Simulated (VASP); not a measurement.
# Sc2BSb3 (Cmc2_1) in VASP: a series of runs, part 2 of 2

VASP 6.6.1. The steps go on from the part before.

## Step 3: Relaxation of cell and atoms, PBE

This run uses another cell than the first one, of 21.39 Å³/atom.

INCAR reads:

```
SYSTEM = Sc2BSb3
PREC     = Accurate       ! precision mode
ENCUT    = 600            ! plane-wave cutoff, eV
EDIFF    = 1E-6           ! SCF threshold, eV
ISMEAR   = 0              ! smearing method
SIGMA    = 0.2            ! smearing width, eV
LREAL    = .False.        ! projectors in reciprocal space
LASPH    = .True.         ! aspherical terms in the spheres
NELM     = 80             ! most SCF steps
ALGO     = Normal         ! electronic algorithm
ISIF     = 3              ! what is computed and relaxed
LWAVE    = .False.        ! write WAVECAR
LCHARG   = .False.        ! write CHGCAR
GGA      = PE             ! functional
IBRION   = 2              ! ionic algorithm
NSW      = 36             ! ionic steps
EDIFFG   = -0.08          ! ionic threshold
```

KPOINTS reads:

```
Automatic mesh
0
Gamma
  3 3 3
  0 0 0
```

POSCAR reads:

```
Sc2BSb3
1.0
    6.0800000000     -3.4950000000      0.0000000000
    6.0800000000      3.4950000000      0.0000000000
    0.0000000000      0.0000000000      6.0400000000
Sc B Sb
4 2 6
Direct
    0.8290000000      0.5190000000      0.5000000000
    0.5190000000      0.8290000000      0.0000000000
    0.1710000000      0.4810000000      0.0000000000
    0.4810000000      0.1710000000      0.5000000000
    0.1700000000      0.8300000000      0.4900000000
    0.8300000000      0.1700000000      0.9900000000
    0.1630000000      0.5470000000      0.4110000000
    0.4530000000      0.8370000000      0.4110000000
    0.8860000000      0.1140000000      0.3550000000
    0.5470000000      0.1630000000      0.9110000000
    0.8370000000      0.4530000000      0.9110000000
    0.1140000000      0.8860000000      0.8550000000
```

Potentials or basis: VASP PAW PBE potentials, release 64 (Sc_sv, B, Sb).

Launch:

```
> cat potpaw_PBE.64/Sc_sv/POTCAR potpaw_PBE.64/B/POTCAR potpaw_PBE.64/Sb/POTCAR > POTCAR
> mpirun -np 1 vasp_std > vasp.out
```

OUTCAR:

```text
SYSTEM = Sc2BSb3
   PREC = Accurate
   ENCUT = 600
   EDIFF = 1E-6
   ISMEAR = 0
   LREAL = .False.
   LASPH = .True.
   NELM = 80
   ISIF = 3
   GGA = PE
   IBRION = 2
   NSW = 36
   EDIFFG = -0.08

 ion  position               nearest neighbor table
   1  0.829  0.519  0.500-   7 2.51   8 2.51  11 2.52   9 2.80  11 3.58
   2  0.519  0.829  0.000-  10 2.51  11 2.51   8 2.52  12 2.80   8 3.58
   3  0.171  0.481  0.000-  11 2.51  10 2.51   7 2.52  12 2.80   7 3.58
   4  0.481  0.171  0.500-   8 2.51   7 2.51  10 2.52   9 2.80  10 3.58
   5  0.170  0.830  0.490-   7 2.07   8 2.07   9 2.15  12 2.24
   6  0.830  0.170  0.990-  10 2.07  11 2.07  12 2.15   9 2.24
   7  0.163  0.547  0.411-   5 2.07   1 2.51   4 2.51   3 2.52   9 3.45  12 3.48   8 3.53   3 3.58

   8  0.453  0.837  0.411-   5 2.07   4 2.51   1 2.51   2 2.52   9 3.45  12 3.48   7 3.53   2 3.58

   9  0.886  0.114  0.355-   5 2.15   6 2.24   1 2.80   4 2.80  12 3.41  12 3.41   8 3.45   7 3.45
                            11 3.48  10 3.48
  10  0.547  0.163  0.911-   6 2.07   2 2.51   3 2.51   4 2.52  12 3.45   9 3.48  11 3.53   4 3.58

  11  0.837  0.453  0.911-   6 2.07   3 2.51   2 2.51   1 2.52  12 3.45   9 3.48  10 3.53   1 3.58

  12  0.114  0.886  0.855-   6 2.15   5 2.24   2 2.80   3 2.80   9 3.41   9 3.41  11 3.45  10 3.45
                             8 3.48   7 3.48

  LATTYP: Found a base centered orthorhombic cell.
 ALAT       =     6.9900000000
 B/A-ratio  =     1.7396280401
 C/A-ratio  =     0.8640915594

  Lattice vectors:

 A1 = (  -6.0800000000,  -3.4950000000,   0.0000000000)
 A2 = (   6.0800000000,  -3.4950000000,   0.0000000000)
[... 167 lines left out ...]
  energy-cutoff  :      600.00
  volume of cell :      256.70
 maximum number of plane-waves:      8604
   NGX = 29   NGY = 29   NGZ = 25

--------------------------------------- Ionic step        1  -------------------------------------------

 number of electron      80.0000009 magnetization

 Free energy of the ion-electron system (eV)
  ---------------------------------------------------
  ext. energy  EPLUGINS =         0.00000000
  ---------------------------------------------------
  free energy    TOTEN  =       -55.61368901 eV

  energy without entropy =      -55.55875339  energy(sigma->0) =      -55.58622120

 E-fermi :   6.8512     XC(G=0): -10.1254

 val. band max:        6.7608838242   @ k =   0.0000   0.0000   0.0000
 cond. band min:       6.9450933898   @ k =  -0.3333   0.3333   0.3333
 fundamental gap:      0.1842095657
 Fermi energy:         6.8511931308
[... 955 lines left out ...]
     47       5.7743      0.00000
     48       5.8306      0.00000

[... ionic steps 4 to 21 ...]

--------------------------------------- Ionic step       22  -------------------------------------------

 number of electron      80.0000014 magnetization

------------------------ aborting loop because EDIFF is reached ----------------------------------------
[... 87 lines left out ...]
--------------------------------------- Ionic step       24  -------------------------------------------

 number of electron      80.0000009 magnetization

 Free energy of the ion-electron system (eV)
  ---------------------------------------------------
  ext. energy  EPLUGINS =         0.00000000
  ---------------------------------------------------
  free energy    TOTEN  =       -65.15979764 eV

  energy without entropy =      -65.10431516  energy(sigma->0) =      -65.13205640

 E-fermi :   4.8833     XC(G=0):  -9.2009

 val. band max:        4.7780865322   @ k =   0.3333   0.0000   0.0000
 cond. band min:       4.9537224303   @ k =   0.0000   0.0000   0.0000
 fundamental gap:      0.1756358981
 Fermi energy:         4.8833431629
[... 445 lines left out ...]
  FREE ENERGIE OF THE ION-ELECTRON SYSTEM (eV)
  ---------------------------------------------------
  free  energy   TOTEN  =       -65.1597976406 eV

  energy  without entropy=      -65.1043151557  energy(sigma->0) =      -65.13205640

 reached required accuracy - stopping structural energy minimisation
```

OSZICAR:

```text
N       E                     dE             d eps       ncg     rms          rms(c)
DAV:   1     0.129999410434E+04    0.13000E+04   -0.34431E+04   768   0.171E+03
DAV:   2     0.127616094834E+03   -0.11724E+04   -0.11555E+04  1120   0.632E+02
DAV:   3    -0.465046120255E+02   -0.17412E+03   -0.16630E+03  1344   0.273E+02
DAV:   4    -0.615001761062E+02   -0.14996E+02   -0.14182E+02  1280   0.763E+01
[... 279 lines left out ...]
DAV:   3    -0.651598455198E+02    0.34123E-02   -0.11994E-02  1192   0.772E-01    0.101E-01
DAV:   4    -0.651598022352E+02    0.43285E-04   -0.14343E-03  1248   0.259E-01    0.376E-02
DAV:   5    -0.651597985392E+02    0.36960E-05   -0.12010E-04  1296   0.720E-02    0.205E-02
DAV:   6    -0.651597971937E+02    0.13455E-05   -0.18444E-05  1000   0.291E-02    0.947E-03
DAV:   7    -0.651597976406E+02   -0.44686E-06   -0.34334E-06   752   0.142E-02
  24 F= -.65159798E+02 E0= -.65132056E+02  d E =-.627638E-02
```

CONTCAR:

```text
Sc2BSb3
   1.00000000000000
     7.1238526247639209   -3.8258298530531953    0.0000000000000000
     7.1238526247639209    3.8258298530531953    0.0000000000000000
     0.0000000000000000    0.0000000000000000    5.9000718513066408
  Sc              B               Sb
     4     2     6
Direct
     0.8340669473716985    0.5048694146982790    0.4209002480529793
     0.5048694146982790    0.8340669473716985    0.9209002480529790
     0.1659330526283017    0.4951305853017212    0.9209002480529790
     0.4951305853017212    0.1659330526283017    0.4209002480529793
     0.1488017607578766    0.8511982392421236    0.5434319998456760
     0.8511982392421236    0.1488017607578766    0.0434319998456759
     0.1503778531190328    0.5758086772198500    0.4235398232001152
     0.4241913227801499    0.8496221468809672    0.4235398232001152
     0.8636634317628935    0.1363365682371066    0.4346878576481366
     0.5758086772198500    0.1503778531190328    0.9235398232001150
     0.8496221468809672    0.4241913227801499    0.9235398232001150
     0.1363365682371066    0.8636634317628935    0.9346878576481370

  0.00000000E+00  0.00000000E+00  0.00000000E+00
  0.00000000E+00  0.00000000E+00  0.00000000E+00
  0.00000000E+00  0.00000000E+00  0.00000000E+00
  0.00000000E+00  0.00000000E+00  0.00000000E+00
  0.00000000E+00  0.00000000E+00  0.00000000E+00
  0.00000000E+00  0.00000000E+00  0.00000000E+00
  0.00000000E+00  0.00000000E+00  0.00000000E+00
  0.00000000E+00  0.00000000E+00  0.00000000E+00
  0.00000000E+00  0.00000000E+00  0.00000000E+00
  0.00000000E+00  0.00000000E+00  0.00000000E+00
  0.00000000E+00  0.00000000E+00  0.00000000E+00
  0.00000000E+00  0.00000000E+00  0.00000000E+00
```

It took 25 min on 1 thread of Intel Xeon 6975P-C (Granite Rapids), shared host; peak memory 0.49 GiB.

What came out:

| Item | Value |
| --- | --- |
| Free energy | -65.1598 eV |
| Relaxed volume | 26.80 Å³/atom |
| Relaxed cell | a = 8.086 Å, b = 8.086 Å, c = 5.900 Å, α = 90.00°, β = 90.00°, γ = 56.48° |
| Space group after relaxing (to 0.1 Å) | Cmc2_1 (No. 36) |
| Energy gained by relaxing | 795.5 meV/atom |
| Ionic steps | 24 |
| Pressure after relaxing | -0.1 GPa |
| Largest force after relaxing | 0.078 eV/Å |
| Band gap on the k mesh | 0.01 eV (least direct gap 0.05 eV) |

Forces in eV/Å, atoms in the order of the input:
```
Sc   0.062 -0.031  0.003
Sc   0.062  0.031  0.003
Sc  -0.062  0.031  0.003
Sc  -0.062 -0.031  0.003
B    0.000 -0.035  0.069
B    0.000  0.035  0.069
Sb  -0.027  0.019 -0.014
Sb   0.027  0.019 -0.014
Sb   0.000  0.006 -0.047
Sb  -0.027 -0.019 -0.014
Sb   0.027 -0.019 -0.014
Sb   0.000 -0.006 -0.047
```

Step by step:
```
step  energy change (eV)  largest force (eV/Å)  pressure (GPa)  volume (Å³)
   1              0.0000                2.2925           31.28       256.70
   2             -5.0297                0.5403           -8.15       444.60
   3             -7.9290                0.8845           -0.97       353.34
   4             -7.9307                0.8975           -0.64       351.21
   5             -8.2156                0.7114           -0.53       347.87
   6             -8.7176                0.5301            0.30       337.89
   7             -8.7428                0.6513            0.79       334.51
   8             -8.9476                0.6949           -0.47       339.12
   9             -8.9779                0.8385           -1.00       341.54
  10             -9.1775                0.4979           -0.08       332.75
  11             -9.1923                0.4198            0.32       329.62
  12             -9.3126                0.5896           -0.23       330.66
  13             -9.3190                0.6451           -0.35       330.94
  14             -9.3931                0.2982            0.17       327.05
  15             -9.3963                0.2715            0.31       326.06
  16             -9.4403                0.2485           -0.28       328.41
  17             -9.4564                0.2455           -0.91       331.02
  18             -9.4818                0.2382           -0.65       328.83
  19             -9.5093                0.2493           -0.03       323.89
  20             -9.5098                0.2549            0.06       323.15
  21             -9.5227                0.1709            0.06       322.72
  22             -9.5396                0.0971            0.06       321.56
  23             -9.5398                0.1190            0.06       321.41
  24             -9.5461                0.0775           -0.07       321.61
```

Final structure:
```cif
data_structure
_symmetry_space_group_name_H-M 'P 1'
_symmetry_Int_Tables_number 1
_cell_length_a 8.0862
_cell_length_b 8.0862
_cell_length_c 5.9001
_cell_angle_alpha 90.000
_cell_angle_beta 90.000
_cell_angle_gamma 56.476
_cell_volume 321.61
loop_
_atom_site_label
_atom_site_type_symbol
_atom_site_fract_x
_atom_site_fract_y
_atom_site_fract_z
_atom_site_occupancy
Sc1 Sc 0.83407 0.50487 0.42090 1
Sc2 Sc 0.50487 0.83407 0.92090 1
Sc3 Sc 0.16593 0.49513 0.92090 1
Sc4 Sc 0.49513 0.16593 0.42090 1
B1 B 0.14880 0.85120 0.54343 1
B2 B 0.85120 0.14880 0.04343 1
Sb1 Sb 0.15038 0.57581 0.42354 1
Sb2 Sb 0.42419 0.84962 0.42354 1
Sb3 Sb 0.86366 0.13634 0.43469 1
Sb4 Sb 0.57581 0.15038 0.92354 1
Sb5 Sb 0.84962 0.42419 0.92354 1
Sb6 Sb 0.13634 0.86366 0.93469 1
```

Levels at points of the mesh, in eV from the valence-band top:
```
           k point  band 38  band 39  band 40  band 41  band 42  band 43
(0.00, 0.00, 0.00)    -0.81    -0.76     0.00     0.05     0.52     0.69
```

Caveat: the volume moved by over 15 % at a fixed basis, so the end points are rough; the smearing spreads over this small gap; semilocal functionals underestimate gaps, and a narrow one can read as zero; spin-orbit coupling is left out, which moves the levels of the heavy elements; the relaxation stopped at a loose force limit of 0.08 eV/Å, so its end isn't a converged minimum. A k mesh can miss the band edges.

The gap in the log of VASP goes by the Fermi energy; the results here count the filled bands.